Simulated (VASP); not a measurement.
# Ge (Fd-3m) in VASP: single point with r2SCAN

Aim: the single point of Ge with r2SCAN.

All numbers are computed with VASP 6.6.1; they aren't measurements. Logs are shortened: lines on timing, memory, paths and dates and some standing lists are left out, and cuts for length are marked.

**Measured values to compare with.**

From “Electronic and optical properties of SixGe1-x-ySny alloys lattice-matched to Ge”, 2021, arxiv:2109.02782, for a bulk crystal of Ge at 300 K: band gap 0.807 eV (direct).

How close the calculation comes is told below.

## (1) The cell of the first run

It takes space group Fd-3m (No. 227, cubic). Conventional cell: a = 5.676 Å, b = 5.676 Å, c = 5.676 Å, α = 90.00°, β = 90.00°, γ = 90.00°. Ge (site symmetry -43m) has 4 Ge at 2.46 Å within 3.2 Å.

## (2) Single point, r2SCAN

File POSCAR:

```
Ge
1.0
    0.0000000000      2.8378616883      2.8378616883
    2.8378616883      0.0000000000      2.8378616883
    2.8378616883      2.8378616883      0.0000000000
Ge
2
Direct
    0.5000000000      0.5000000000      0.5000000000
    0.7500000000      0.7500000000      0.7500000000
```

File INCAR.step1:

```
  ALGO = Normal
  EDIFF = 1E-5
  ENCUT = 550
  GGA = PE
  GGA_COMPAT = False
  ISMEAR = 0
  LASPH = True
  LCHARG = False
  LREAL = False
  LWAVE = True
  NBANDS = 21
  NELM = 120
  PREC = Accurate
  SIGMA = 0.1
```

File INCAR.step2:

```
  ALGO = Normal
  EDIFF = 1E-6
  ENCUT = 550
  GGA_COMPAT = False
  ISIF = 2
  ISMEAR = 0
  ISTART = 1
  LASPH = True
  LCHARG = True
  LELF = True
  LMIXTAU = True
  LREAL = False
  LVHAR = True
  LWAVE = False
  METAGGA = R2SCAN
  NBANDS = 21
  NELM = 120
  PREC = Accurate
  SIGMA = 0.1
```

File KPOINTS:

```
k-points
0
Gamma
  14 14 14
```

Potentials or basis: VASP PAW PBE potentials, release 64 (Ge_d).

Started as:

```console
$ cat potpaw_PBE.64/Ge_d/POTCAR > POTCAR
$ cp INCAR.step1 INCAR
$ mpirun -np 1 vasp_std > vasp.out
$ cp INCAR.step2 INCAR
$ mpirun -np 1 vasp_std > vasp.out
```

OUTCAR:

```text
EDIFF = 1E-6
   ENCUT = 550
   ISIF = 2
   ISMEAR = 0
   ISTART = 1
   LASPH = True
   LREAL = False
   METAGGA = R2SCAN
   NELM = 120
   PREC = Accurate

 ion  position               nearest neighbor table
   1  0.500  0.500  0.500-   2 2.46   2 2.46   2 2.46   2 2.46
   2  0.750  0.750  0.750-   1 2.46   1 2.46   1 2.46   1 2.46

  LATTYP: Found a face centered cubic cell.
 ALAT       =     5.6757233766

  Lattice vectors:

 A1 = (   0.0000000000,   2.8378616883,   2.8378616883)
 A2 = (   2.8378616883,   0.0000000000,   2.8378616883)
 A3 = (   2.8378616883,   2.8378616883,   0.0000000000)

Analysis of symmetry for initial positions (statically):
=====================================================================
 Subroutine PRICEL returns:
 Original cell was already a primitive cell.

 Routine SETGRP: Setting up the symmetry group for a
 face centered cubic supercell.

 Subroutine GETGRP returns: Found 48 space group operations
 (whereof 24 operations were pure point group operations)
 out of a pool of 48 trial point group operations.

The static configuration has the point symmetry T_d .
 The point group associated with its full space group is O_h .

Analysis of symmetry for dynamics (positions and initial velocities):
=====================================================================
 Subroutine PRICEL returns:
 Original cell was already a primitive cell.

 Routine SETGRP: Setting up the symmetry group for a
 face centered cubic supercell.

 Subroutine GETGRP returns: Found 48 space group operations
 (whereof 24 operations were pure point group operations)
 out of a pool of 48 trial point group operations.

The dynamic configuration has the point symmetry T_d .
 The point group associated with its full space group is O_h .

 Subroutine INISYM returns: Found 48 space group operations
 (whereof 24 operations are pure point group operations),
 and found     1 'primitive' translations

----------------------------------------------------------------------------------------

                                     Primitive cell

  volume of cell :      45.7092

  direct lattice vectors                    reciprocal lattice vectors
     0.000000000  2.837861688  2.837861688    -0.176188995  0.176188995  0.176188995
     2.837861688  0.000000000  2.837861688     0.176188995 -0.176188995  0.176188995
     2.837861688  2.837861688  0.000000000     0.176188995  0.176188995 -0.176188995

  length of vectors
     4.013342488  4.013342488  4.013342488     0.305168292  0.305168292  0.305168292

  position of ions in fractional coordinates (direct lattice)
     0.500000000  0.500000000  0.500000000
     0.750000000  0.750000000  0.750000000

  ion indices of the primitive-cell ions
   primitive index   ion index
                 1           1
                 2           2

----------------------------------------------------------------------------------------

 KPOINTS: k-points

Automatic generation of k-mesh.
 Grid dimensions read from file:
 generate k-points for:   14   14   14

 Generating k-lattice:

  Cartesian coordinates                     Fractional coordinates (reciprocal lattice)
    -0.012584928  0.012584928  0.012584928     0.071428571  0.000000000  0.000000000
     0.012584928 -0.012584928  0.012584928     0.000000000  0.071428571  0.000000000
     0.012584928  0.012584928 -0.012584928     0.000000000  0.000000000  0.071428571

  Length of vectors
     0.021797735  0.021797735  0.021797735

  Shift w.r.t. Gamma in fractional coordinates (k-lattice)
     0.000000000  0.000000000  0.000000000

 Subroutine IBZKPT returns following result:
 ===========================================

 Found    104 irreducible k-points:

 Following reciprocal coordinates:
            Coordinates               Weight
  0.000000  0.000000  0.000000      1.000000
  0.071429  0.000000  0.000000      8.000000
  0.142857  0.000000  0.000000      8.000000
  0.214286  0.000000  0.000000      8.000000
  0.285714  0.000000  0.000000      8.000000
  0.357143  0.000000  0.000000      8.000000
[... 16 lines left out ...]
  0.214286  0.142857  0.000000     24.000000
  0.285714  0.142857  0.000000     24.000000
 [... further k-points ...]
   k-points           NKPTS =    104   k-points in BZ     NKDIM =    104   number of bands    NBANDS=     21
   number of dos      NEDOS =    301   number of ions     NIONS =      2
   total plane-waves  NPLWV =  32768
   dimension x,y,z NGX =    32 NGY =   32 NGZ =   32
   dimension x,y,z NGXF=    64 NGYF=   64 NGZF=   64
   ions per type =               2
   NGX,Y,Z   is equivalent  to a cutoff of  13.26, 13.26, 13.26 a.u.
   NGXF,Y,Z  is equivalent  to a cutoff of  26.51, 26.51, 26.51 a.u.
 SYSTEM =  unknown system
   PREC   = accura    normal or accurate (medium, high low for compatibility)
   ISTART =      1    job   : 0-new  1-cont  2-samecut
   ICHARG =      0    charge: 1-file 2-atom 10-const
   ISPIN  =      1    spin polarized calculation?
   LNONCOLLINEAR =      F non collinear calculations
   LSORBIT =      F    spin-orbit coupling
   LASPH  =      T    aspherical Exc in radial PAW
   ENCUT  =  550.0 eV  40.42 Ry    6.36 a.u.   7.67  7.67  7.67*2*pi/ulx,y,z
   NELM   =    120;   NELMIN=  2; NELMDL=  0     # of ELM steps
   EDIFF  = 0.1E-05   stopping-criterion for ELM
   LREAL  =      F    real-space projection
   EDIFFG = 0.1E-04   stopping-criterion for IOM
   NSW    =      0    number of steps for IOM
   IBRION =     -1    ionic relax: 0-MD 1-quasi-New 2-CG
   NFREE  =      0    steps in history (QN), initial steepest desc. (CG)
   ISIF   =      2    stress and relaxation
   ISYM   =      2    0-nonsym 1-usesym 2-fastsym
   POTIM  = 0.5000    time-step for ionic-motion
   TEBEG  =    0.0;   TEEND  =   0.0 temperature during run
   PSTRESS=    0.0 pullay stress
   NELECT =      28.0000    total number of electrons
   NUPDOWN=      -1.0000    fix difference up-down
   EMIN   =  10.00;   EMAX   =-10.00  energy-range for DOS
   EFERMI =   0.00;   METHOD = LEGACY
   ISMEAR =     0;   SIGMA  =   0.10  broadening in eV -4-tet -1-fermi 0-gaus
   EFERMI_NEDOS =   21; number of points for ismear=-14 and -15
   IALGO  =     38    algorithm
   IMIX   =      4    mixing-type and parameters
     AMIX     =   0.40;   BMIX     =  1.00
     AMIX_MAG =   1.60;   BMIX_MAG =  1.00
  volume/ion in A,a.u.               =      22.85       154.23
  Fermi-wavevector in a.u.,A,eV,Ry     =   1.390357  2.627393 26.301316  1.933092
  Thomas-Fermi vector in A             =   2.514300
   LORBIT       =      0    0 simple, 1 ext, 2 COOP (PROOUT), +10 PAW based schemes
   METAGGA = R2SCAN    functional components
   LHFCALC =     F    Hartree Fock is set to
   AEXX    =    0.0000 exact exchange contribution
   IVDW    =     0    specifies the selected vdW correction
   LEPSILON=     F    determine dielectric tensor
   LRPA    =     F    only Hartree local field effects (RPA)
 non-spin polarized calculation
 Gauss-broadening in eV      SIGMA  =   0.10
  energy-cutoff  :      550.00
  volume of cell :       45.71
 maximum number of plane-waves:      1363
   NGX = 15   NGY = 15   NGZ = 15

 number of electron      28.0000020 magnetization

 Free energy of the ion-electron system (eV)
  ---------------------------------------------------
  ext. energy  EPLUGINS =         0.00000000
  ---------------------------------------------------
  free energy    TOTEN  =       -27.74567042 eV

  energy without entropy =      -27.74566398  energy(sigma->0) =      -27.74566720

 E-fermi :   4.8784     XC(G=0): -10.7703

 val. band max:        4.7076039306   @ k =   0.0000   0.0000   0.0000
 cond. band min:       5.0203620094   @ k =   0.0000   0.0000   0.0000
 fundamental gap:      0.3127580787
 Fermi energy:         4.8784167311

 k-point     1 :       0.0000    0.0000    0.0000
  band No.  band energies     occupation
      1     -20.7726      2.00000
      2     -20.7726      2.00000
      3     -20.7726      2.00000
      4     -20.7338      2.00000
      5     -20.7338      2.00000
      6     -20.5215      2.00000
[... 13 lines left out ...]
     20      14.6198      0.00000
     21      14.6198      0.00000

 k-point     2 :       0.0714    0.0000    0.0000
  band No.  band energies     occupation
      1     -20.7759      2.00000
      2     -20.7759      2.00000
      3     -20.7717      2.00000
      4     -20.7294      2.00000
      5     -20.7294      2.00000
      6     -20.5258      2.00000
[... 13 lines left out ...]
     20      14.1832      0.00000
     21      14.1833      0.00000

 k-point     3 :       0.1429    0.0000    0.0000
  band No.  band energies     occupation
      1     -20.7824      2.00000
      2     -20.7824      2.00000
      3     -20.7693      2.00000
      4     -20.7196      2.00000
      5     -20.7196      2.00000
      6     -20.5337      2.00000
[... 13 lines left out ...]
     20      13.6362      0.00000
     21      13.6362      0.00000

 k-point     4 :       0.2143    0.0000    0.0000
  band No.  band energies     occupation
      1     -20.7885      2.00000
      2     -20.7885      2.00000
      3     -20.7658      2.00000
      4     -20.7092      2.00000
      5     -20.7092      2.00000
      6     -20.5412      2.00000
[... 13 lines left out ...]
     20      13.4281      0.00000
     21      13.4281      0.00000

 k-point     5 :       0.2857    0.0000    0.0000
  band No.  band energies     occupation
      1     -20.7930      2.00000
      2     -20.7930      2.00000
      3     -20.7619      2.00000
      4     -20.7006      2.00000
      5     -20.7006      2.00000
      6     -20.5469      2.00000
[... 13 lines left out ...]
     20      13.7076      0.00000
     21      13.7076      0.00000
[... 382 lines left out ...]
     20      13.4616      0.00000
     21      14.0477      0.00000

 k-point    22 :       0.1429    0.1429    0.0000
  band No.  band energies     occupation
      1     -20.7809      2.00000
      2     -20.7799      2.00000
      3     -20.7799      2.00000
      4     -20.7218      2.00000
      5     -20.7040      2.00000
      6     -20.5621      2.00000
[... 13 lines left out ...]
     20      13.2627      0.00000
     21      14.9830      0.00000

 k-point    23 :       0.2143    0.1429    0.0000
  band No.  band energies     occupation
      1     -20.7894      2.00000
      2     -20.7843      2.00000
      3     -20.7749      2.00000
      4     -20.7140      2.00000
      5     -20.6917      2.00000
      6     -20.5753      2.00000
[... 13 lines left out ...]
     20      14.0377      0.00000
     21      14.9317      0.00000

 k-point    24 :       0.2857    0.1429    0.0000
  band No.  band energies     occupation
      1     -20.7978      2.00000
      2     -20.7893      2.00000
      3     -20.7667      2.00000
      4     -20.7045      2.00000
      5     -20.6807      2.00000
      6     -20.5854      2.00000
[... 13 lines left out ...]
     20      14.6346      0.00000
     21      14.9971      0.00000

 [... further k-points ...]

------------------------ aborting loop because EDIFF is reached ----------------------------------------

  FORCE on cell =-STRESS in cart. coord.  units (eV):
  Direction    XX          YY          ZZ          XY          YZ          ZX
  --------------------------------------------------------------------------------------
  -------------------------------------------------------------------------------------
  Total        0.0323964      0.0323964      0.0323964     -0.0000000      0.0000000      0.0000000
  in kB        1.1355428      1.1355428      1.1355428     -0.0000000      0.0000000      0.0000000
  external PRESSURE =       1.1355428 kB  Pullay stress =       0.0000000 kB

 VOLUME and BASIS-vectors are now :
 -----------------------------------------------------------------------------
  energy-cutoff  :      550.00
  volume of cell :       45.71
      direct lattice vectors                 reciprocal lattice vectors
     0.000000000  2.837861688  2.837861688    -0.176188995  0.176188995  0.176188995
     2.837861688  0.000000000  2.837861688     0.176188995 -0.176188995  0.176188995
     2.837861688  2.837861688  0.000000000     0.176188995  0.176188995 -0.176188995

 POSITION                                       TOTAL-FORCE (eV/Angst)
 -----------------------------------------------------------------------------------
      2.83786      2.83786      2.83786        -0.000000     -0.000000     -0.000000
      4.25679      4.25679      4.25679         0.000000      0.000000      0.000000
 -----------------------------------------------------------------------------------
    total drift:                               -0.000000     -0.000000      0.000000

  FREE ENERGIE OF THE ION-ELECTRON SYSTEM (eV)
  ---------------------------------------------------
  free  energy   TOTEN  =       -27.7456704233 eV

  energy  without entropy=      -27.7456639791  energy(sigma->0) =      -27.74566720
```

Run time: 7.1 min. Hardware: 1 thread of Intel Xeon 8481C, shared host; peak memory 0.24 GiB.

Results:

```yaml
Free_energy: -27.7457 eV
Pressure: 0.1 GPa
Band_gap_on_the_k_mesh: 0.31 eV
```

Levels at points of the mesh, in eV from the valence-band top:
| k point | band 11 | band 12 | band 13 | band 14 | band 15 | band 16 | band 17 | band 18 |
| --- | --- | --- | --- | --- | --- | --- | --- | --- |
| (0.00, 0.00, 0.00) | -13.23 | 0.00 | 0.00 | 0.00 | 0.31 | 2.71 | 2.71 | 2.71 |
| (0.50, 0.00, 0.00) | -11.06 | -7.82 | -1.47 | -1.47 | 0.41 | 3.99 | 3.99 | 7.65 |
| (0.50, 0.50, 0.00) | -9.18 | -9.18 | -3.19 | -3.19 | 0.98 | 0.98 | 10.02 | 10.02 |

Caveat: the PAW data sets were made with another functional, which shifts forces and pressure a little.

## (3) Comparison with measurements

Step 2. Against the measured gap of Ge, 0.807 eV (direct; 300 K; “Electronic and optical properties of SixGe1-x-ySny alloys lattice-matched to Ge”, 2021, arxiv:2109.02782), the calculated 0.31 eV is off by -0.49 eV. 3 values of this kind are on record (0.666 to 0.807 eV); this one was drawn at random among those near their median. Spin-orbit coupling on Ge is left out. The value is that of r2SCAN on a finite k mesh, which can miss the band edges, without temperature or zero-point motion.
